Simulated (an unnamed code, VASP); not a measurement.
# One calculation of C, two programs

```xyz
4
Lattice="2.5237 0.0000 0.0000 -1.2619 2.1856 0.0000 0.0000 0.0000 4.1594" Properties=species:S:1:pos:R:3 pbc="T T T"
C     0.0000    1.4571   -0.0013
C     1.2619    0.7285    2.0784
C     0.0000    1.4571    1.5569
C     1.2619    0.7285    3.6366
```

Change from the starting cell: strained cell.

Alike in both runs: functional PBEsol; k mesh 9 × 9 × 6; occupations gaussian, width 0.02 eV; no spin polarisation.

The unnamed code relaxed the structure, and its values are those at the end. VASP's run is a single point on that final structure, the one shown.

|  | VASP | unnamed code |
| --- | --- | --- |
| version | VASP 6.6.1 | unnamed code |
| potentials or method | VASP PAW PBE potentials, release 64 (C) | scalar-relativistic, plane waves, PAW |
| plane-wave cutoff (eV) | 600 | 420 |
| valence electrons in the cell | 16 | 16 |

VASP gave:

| Item | Value |
| --- | --- |
| gap on the k mesh at the Fermi level (eV) | 3.14 |
| least direct gap on the mesh (eV) | 4.77 |
| pressure (GPa) | -8.0 |

**Question.** What did the unnamed code give for the same quantities?

**Answer.** gap on the k mesh at the Fermi level (eV): 3.15; least direct gap on the mesh (eV): 4.78; pressure (GPa): -8.4.

VASP's potentials were made for PBE, not for PBEsol, and the unnamed code warns of the same on its side. The unnamed code's warnings: stress scf threshold loose.

Time and hardware:

|  | unnamed code | VASP |
| --- | --- | --- |
| wall time | 0.48 s | not given |
| run on | 8 threads | 1 core |
| processor | Arm Neoverse V1 | Intel Xeon 8259CL |
| launch command | `dft run input.yaml --threads 8 --pin off --max-ram 22528MiB --backend cpu --events-out ev --progress --plain --runs-dir out` | `mpirun -np 1 vasp_std > vasp.out` |

Each time is that of a single run on a shared host, so it is rough. The unnamed code's time covers its whole relaxation, of 2 steps. The unnamed code was a development build.
